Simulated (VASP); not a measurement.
# BH3 (Pm-3m) in VASP: relaxation of cell and atoms with PBE

Aim: the relaxation of cell and atoms of BH3 with PBE.

All numbers are computed with VASP 6.6.1; they aren't measurements. Logs are shortened: lines on timing, memory, paths and dates and some standing lists are left out, and cuts for length are marked.

**1. The cell of the first run**

It takes space group Pm-3m (No. 221, cubic). The conventional cell has a = 3.067 Å, b = 3.067 Å, c = 3.067 Å, α = 90.00°, β = 90.00°, γ = 90.00°. Within 2.9 Å of B (site symmetry m-3m) lie 12 H at 2.17 Å. H (site symmetry 4/mmm) has 4 B at 2.17 Å and 8 H at 2.17 Å within 2.9 Å.

The cell was generated, and may not be a known phase.

**2. Relaxation of cell and atoms, PBE**

Contents of INCAR:

```
SYSTEM = BH3
PREC = Accurate ; ENCUT = 500
EDIFF = 1E-7 ; ISMEAR = 0
SIGMA = 0.1 ; LREAL = .FALSE.
LASPH = .TRUE. ; NELM = 120
ALGO = Normal ; ISIF = 3
LWAVE = .FALSE. ; LCHARG = .FALSE.
GGA = PE ; IBRION = 2
NSW = 90 ; EDIFFG = -0.04
GGA_COMPAT = .FALSE. ; NELMIN = 4
```

Contents of KPOINTS:

```
regular mesh
0
G
  6 6 6
  0 0 0
```

Contents of POSCAR:

```
BH3
1.0
    3.0666710400      0.0000000000      0.0000000000
    0.0000000000      3.0666710400      0.0000000000
    0.0000000000      0.0000000000      3.0666710400
B H
1 3
Direct
    0.0000000000      0.0000000000      0.0000000000
    0.0000000000      0.5000000000      0.5000000000
    0.5000000000      0.5000000000      0.0000000000
    0.5000000000      0.0000000000      0.5000000000
```

Potentials or basis: VASP PAW PBE potentials, release 64 (B, H).

The run is started by

```console
> cat potpaw_PBE.64/B/POTCAR potpaw_PBE.64/H/POTCAR > POTCAR
> mpirun -np 1 vasp_std > vasp.out
```

OUTCAR:

```text
SYSTEM = BH3
   PREC = Accurate
   ENCUT = 500
   EDIFF = 1E-7
   ISMEAR = 0
   LREAL = .FALSE.
   LASPH = .TRUE.
   NELM = 120
   ISIF = 3
   GGA = PE
   IBRION = 2
   NSW = 90
   EDIFFG = -0.04
   NELMIN = 4

 ion  position               nearest neighbor table
   1  0.000  0.000  0.000-
   2  0.000  0.500  0.500-
   3  0.500  0.500  0.000-
   4  0.500  0.000  0.500-

  LATTYP: Found a simple cubic cell.
 ALAT       =     3.0666710400

  Lattice vectors:

 A1 = (   3.0666710400,   0.0000000000,   0.0000000000)
 A2 = (   0.0000000000,   3.0666710400,   0.0000000000)
 A3 = (   0.0000000000,   0.0000000000,   3.0666710400)

Analysis of symmetry for initial positions (statically):
=====================================================================
 Subroutine PRICEL returns:
 Original cell was already a primitive cell.

 Routine SETGRP: Setting up the symmetry group for a
 simple cubic supercell.

 Subroutine GETGRP returns: Found 48 space group operations
 (whereof 48 operations were pure point group operations)
 out of a pool of 48 trial point group operations.

The static configuration has the point symmetry O_h .

Analysis of symmetry for dynamics (positions and initial velocities):
=====================================================================
 Subroutine PRICEL returns:
 Original cell was already a primitive cell.

 Routine SETGRP: Setting up the symmetry group for a
 simple cubic supercell.

 Subroutine GETGRP returns: Found 48 space group operations
 (whereof 48 operations were pure point group operations)
 out of a pool of 48 trial point group operations.

The dynamic configuration has the point symmetry O_h .

 Subroutine INISYM returns: Found 48 space group operations
 (whereof 48 operations are pure point group operations),
 and found     1 'primitive' translations

----------------------------------------------------------------------------------------

                                     Primitive cell

  volume of cell :      28.8404

  direct lattice vectors                    reciprocal lattice vectors
     3.066671040  0.000000000  0.000000000     0.326086491  0.000000000  0.000000000
     0.000000000  3.066671040  0.000000000     0.000000000  0.326086491  0.000000000
     0.000000000  0.000000000  3.066671040     0.000000000  0.000000000  0.326086491

  length of vectors
     3.066671040  3.066671040  3.066671040     0.326086491  0.326086491  0.326086491

  position of ions in fractional coordinates (direct lattice)
     0.000000000  0.000000000  0.000000000
     0.000000000  0.500000000  0.500000000
     0.500000000  0.500000000  0.000000000
     0.500000000  0.000000000  0.500000000

  ion indices of the primitive-cell ions
   primitive index   ion index
                 1           1
                 2           2
                 3           3
                 4           4

----------------------------------------------------------------------------------------

 KPOINTS: regular mesh

Automatic generation of k-mesh.
 Grid dimensions read from file:
 generate k-points for:    6    6    6

 Generating k-lattice:

  Cartesian coordinates                     Fractional coordinates (reciprocal lattice)
     0.054347749  0.000000000  0.000000000     0.166666667  0.000000000  0.000000000
     0.000000000  0.054347749  0.000000000     0.000000000  0.166666667  0.000000000
     0.000000000  0.000000000  0.054347749     0.000000000  0.000000000  0.166666667

  Length of vectors
     0.054347749  0.054347749  0.054347749

  Shift w.r.t. Gamma in fractional coordinates (k-lattice)
     0.000000000  0.000000000  0.000000000

 Subroutine IBZKPT returns following result:
 ===========================================

 Found     20 irreducible k-points:

 Following reciprocal coordinates:
            Coordinates               Weight
  0.000000  0.000000  0.000000      1.000000
  0.166667  0.000000  0.000000      6.000000
  0.333333  0.000000  0.000000      6.000000
  0.500000  0.000000  0.000000      3.000000
  0.166667  0.166667  0.000000     12.000000
  0.333333  0.166667  0.000000     24.000000
[... 12 lines left out ...]
  0.500000  0.500000  0.333333      6.000000
  0.500000  0.500000  0.500000      1.000000
   k-points           NKPTS =     20   k-points in BZ     NKDIM =     20   number of bands    NBANDS=      7
   number of dos      NEDOS =    301   number of ions     NIONS =      4
   total plane-waves  NPLWV =  13824
   dimension x,y,z NGX =    24 NGY =   24 NGZ =   24
   dimension x,y,z NGXF=    48 NGYF=   48 NGZF=   48
   ions per type =               1   3
   NGX,Y,Z   is equivalent  to a cutoff of  13.01, 13.01, 13.01 a.u.
   NGXF,Y,Z  is equivalent  to a cutoff of  26.02, 26.02, 26.02 a.u.
 SYSTEM =  BH3
   PREC   = accura    normal or accurate (medium, high low for compatibility)
   ISTART =      0    job   : 0-new  1-cont  2-samecut
   ICHARG =      2    charge: 1-file 2-atom 10-const
   ISPIN  =      1    spin polarized calculation?
   LNONCOLLINEAR =      F non collinear calculations
   LSORBIT =      F    spin-orbit coupling
   LASPH  =      T    aspherical Exc in radial PAW
   ENCUT  =  500.0 eV  36.75 Ry    6.06 a.u.   5.59  5.59  5.59*2*pi/ulx,y,z
   NELM   =    120;   NELMIN=  4; NELMDL= -5     # of ELM steps
   EDIFF  = 0.1E-06   stopping-criterion for ELM
   LREAL  =      F    real-space projection
   EDIFFG = -.4E-01   stopping-criterion for IOM
   NSW    =     90    number of steps for IOM
   IBRION =      2    ionic relax: 0-MD 1-quasi-New 2-CG
   NFREE  =      1    steps in history (QN), initial steepest desc. (CG)
   ISIF   =      3    stress and relaxation
   ISYM   =      2    0-nonsym 1-usesym 2-fastsym
   POTIM  = 0.5000    time-step for ionic-motion
   TEBEG  =    0.0;   TEEND  =   0.0 temperature during run
   PSTRESS=    0.0 pullay stress
   NELECT =       6.0000    total number of electrons
   NUPDOWN=      -1.0000    fix difference up-down
   EMIN   =  10.00;   EMAX   =-10.00  energy-range for DOS
   EFERMI =   0.00;   METHOD = LEGACY
   ISMEAR =     0;   SIGMA  =   0.10  broadening in eV -4-tet -1-fermi 0-gaus
   EFERMI_NEDOS =   21; number of points for ismear=-14 and -15
   IALGO  =     38    algorithm
   IMIX   =      4    mixing-type and parameters
     AMIX     =   0.40;   BMIX     =  1.00
     AMIX_MAG =   1.60;   BMIX_MAG =  1.00
  volume/ion in A,a.u.               =       7.21        48.66
  Fermi-wavevector in a.u.,A,eV,Ry     =   0.970044  1.833117 12.802880  0.940985
  Thomas-Fermi vector in A             =   2.100146
   LORBIT       =      0    0 simple, 1 ext, 2 COOP (PROOUT), +10 PAW based schemes
   GGA     = PE    functional components
   LHFCALC =     F    Hartree Fock is set to
   AEXX    =    0.0000 exact exchange contribution
   IVDW    =     0    specifies the selected vdW correction
   LEPSILON=     F    determine dielectric tensor
   LRPA    =     F    only Hartree local field effects (RPA)
 conjugate gradient relaxation of ions
 non-spin polarized calculation
 Gauss-broadening in eV      SIGMA  =   0.10
  energy-cutoff  :      500.00
  volume of cell :       28.84
 maximum number of plane-waves:       756
 NGX is ok and might be reduce to    24
   NGX = 11   NGY = 11   NGZ = 11

--------------------------------------- Ionic step        1  -------------------------------------------

 number of electron       6.0000002 magnetization

 Free energy of the ion-electron system (eV)
  ---------------------------------------------------
  ext. energy  EPLUGINS =         0.00000000
  ---------------------------------------------------
  free energy    TOTEN  =        -9.63156235 eV

  energy without entropy =       -9.62620278  energy(sigma->0) =       -9.62888257

 E-fermi :   0.5567     XC(G=0):  -9.4452

 val. band max:        0.4143429224   @ k =   0.1667   0.1667   0.1667
 cond. band min:       0.6028646590   @ k =   0.3333   0.1667   0.0000
 fundamental gap:      0.1885217366
 Fermi energy:         0.5567430841

 k-point     1 :       0.0000    0.0000    0.0000
  band No.  band energies     occupation
      1     -10.2239      2.00000
      2       2.4822      0.00000
      3       2.4822      0.00000
      4       3.1169      0.00000
      5       3.1169      0.00000
      6       3.1169      0.00000
      7       3.5359      0.00000
[... 223 lines left out ...]
  energy  without entropy=       -9.6262027780  energy(sigma->0) =       -9.62888257

--------------------------------------- Ionic step        2  -------------------------------------------

 number of electron       6.0000000 magnetization

 E-fermi :   1.8211     XC(G=0): -10.0702

 val. band max:        1.3867034626   @ k =   0.5000   0.3333   0.3333
 cond. band min:       1.8571684032   @ k =   0.3333   0.1667   0.0000
 fundamental gap:      0.4704649406
 Fermi energy:         1.8210507298

 k-point     1 :       0.0000    0.0000    0.0000
  band No.  band energies     occupation
      1     -10.5631      2.00000
      2       3.9761      0.00000
      3       3.9761      0.00000
      4       4.4882      0.00000
      5       4.4882      0.00000
      6       4.4882      0.00000
      7       5.9781      0.00000
[... 337 lines left out ...]
  energy  without entropy=      -11.5697273476  energy(sigma->0) =      -11.57143649

--------------------------------------- Ionic step        6  -------------------------------------------

 number of electron       6.0000001 magnetization

 Free energy of the ion-electron system (eV)
  ---------------------------------------------------
  ext. energy  EPLUGINS =         0.00000000
  ---------------------------------------------------
  free energy    TOTEN  =       -11.57630717 eV

  energy without entropy =      -11.57466422  energy(sigma->0) =      -11.57548570

 E-fermi :   5.8141     XC(G=0): -11.9177

 val. band max:        5.6944132407   @ k =   0.3333   0.1667   0.1667
 cond. band min:       5.9769204372   @ k =   0.3333   0.3333   0.3333
 fundamental gap:      0.2825071966
 Fermi energy:         5.8141314764

 k-point     1 :       0.0000    0.0000    0.0000
  band No.  band energies     occupation
      1     -11.6390      2.00000
      2       9.1231      0.00000
      3       9.1231      0.00000
      4       9.3646      0.00000
      5       9.3646      0.00000
      6       9.3646      0.00000
      7      14.7415      0.00000
[... 219 lines left out ...]
  FREE ENERGIE OF THE ION-ELECTRON SYSTEM (eV)
  ---------------------------------------------------
  free  energy   TOTEN  =       -11.5763071744 eV

  energy  without entropy=      -11.5746642232  energy(sigma->0) =      -11.57548570

 reached required accuracy - stopping structural energy minimisation
```

It took 16 s on 1 thread of Intel Xeon 8481C, shared host; peak memory 0.13 GiB.

What came out:

| Quantity | Value |
| --- | --- |
| Free energy | -11.5763 eV |
| Relaxed volume | 3.67 Å³/atom |
| Relaxed cell | a = 2.448 Å, b = 2.448 Å, c = 2.448 Å, α = 90.00°, β = 90.00°, γ = 90.00° |
| Space group after relaxing (to 0.1 Å) | Pm-3m (No. 221) |
| Energy gained by relaxing | 486.2 meV/atom |
| Ionic steps | 6 |
| Pressure after relaxing | 0.5 GPa |
| Band gap on the k mesh | zero (bands 3 and 4 overlap by 10.25 eV) |

Step by step:
```
step  energy change (eV)  largest force (eV/Å)  pressure (GPa)  volume (Å³)
   1              0.0000                0.0000          -26.85        28.84
   2             -0.8055                0.0000          -27.28        24.09
   3             -1.8248                0.0000           24.63        13.01
   4             -1.8962                0.0000           -9.89        16.14
   5             -1.9416                0.0000           -3.05        15.05
   6             -1.9447                0.0000            0.50        14.68
```

Final structure:
```
CELL_PARAMETERS angstrom
2.44832 0.00000 0.00000
0.00000 2.44832 0.00000
0.00000 0.00000 2.44832
ATOMIC_POSITIONS crystal
B 0.00000 0.00000 0.00000
H 0.00000 0.50000 0.50000
H 0.50000 0.50000 0.00000
H 0.50000 0.00000 0.50000
```

Levels at points of the mesh, in eV from the Fermi level:
| k point | band 1 | band 2 | band 3 | band 4 | band 5 | band 6 | band 7 |
| --- | --- | --- | --- | --- | --- | --- | --- |
| (0.00, 0.00, 0.00) | -17.45 | 3.31 | 3.31 | 3.55 | 3.55 | 3.55 | 8.93 |
| (0.50, 0.00, 0.00) | -12.30 | -11.43 | 5.86 | 5.86 | 6.01 | 9.99 | 11.35 |
| (0.50, 0.50, 0.00) | -7.74 | -7.74 | -4.66 | -4.39 | 7.67 | 11.48 | 11.48 |
| (0.50, 0.50, 0.50) | -1.83 | -1.83 | -1.83 | -1.83 | -1.83 | -1.83 | 1.33 |

Caveat: the volume moved by over 15 % at a fixed basis, so the end points are rough.

The gap in the log of VASP goes by the Fermi energy; the results here count the filled bands.